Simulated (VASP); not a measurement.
Write the native input for VASP 6.6.1 that does the following.

| Property | Result |
| --- | --- |
| Task | single point |
| Functional | PBEsol |
| Potentials or basis | VASP PAW PBE potentials, release 64 (Al, N) |
| Cutoff | 600 eV |
| k mesh | 16 × 16 × 16 |
| Occupations | gaussian, width 0.02 eV |
| Spin | no spin polarisation |
| Dipole correction | no |
| Further INCAR settings | ALGO = Normal; EDIFF = 1e-06; NBANDS = 11 |

The structure of AlN lies in POSCAR:

```
AlN
1.0
    0.0000000000      1.9781223762      1.9781223762
    1.9781223762      0.0000000000      1.9781223762
    1.9781223762      1.9781223762      0.0000000000
Al N
1 1
Direct
    0.5000000000      0.5000000000      0.5000000000
    0.0000000000      0.0000000000      0.0000000000
```

These files were run (other wordings do the same):

INCAR

```
SYSTEM = AlN
ALGO = Normal ; EDIFF = 1E-6
ENCUT = 600 ; GGA = PS
GGA_COMPAT = .False. ; ISIF = 2
ISMEAR = 0 ; LASPH = .True.
LCHARG = .False. ; LREAL = .False.
LWAVE = .False. ; NBANDS = 11
NELM = 120 ; PREC = Accurate
SIGMA = 0.02
```

KPOINTS

```
k-points
0
Gamma
  16 16 16
  0 0 0
```

Potentials or basis: VASP PAW PBE potentials, release 64 (Al, N).

The run is started by

```bash
$ cat potpaw_PBE.64/Al/POTCAR potpaw_PBE.64/N/POTCAR > POTCAR
$ mpirun -np 1 vasp_std > vasp.out
```

Results of the run:

```yaml
Pressure: 19.8 GPa
Band_gap_on_the_k_mesh: 5.02 eV (least direct gap 6.64 eV)
```

Caveat: the cell stands under pressure; the PAW data sets were made with another functional, which shifts forces and pressure a little.

It took 13 s on 1 thread of Intel Xeon 8259CL, with other jobs on the host, peak memory 0.16 GiB.
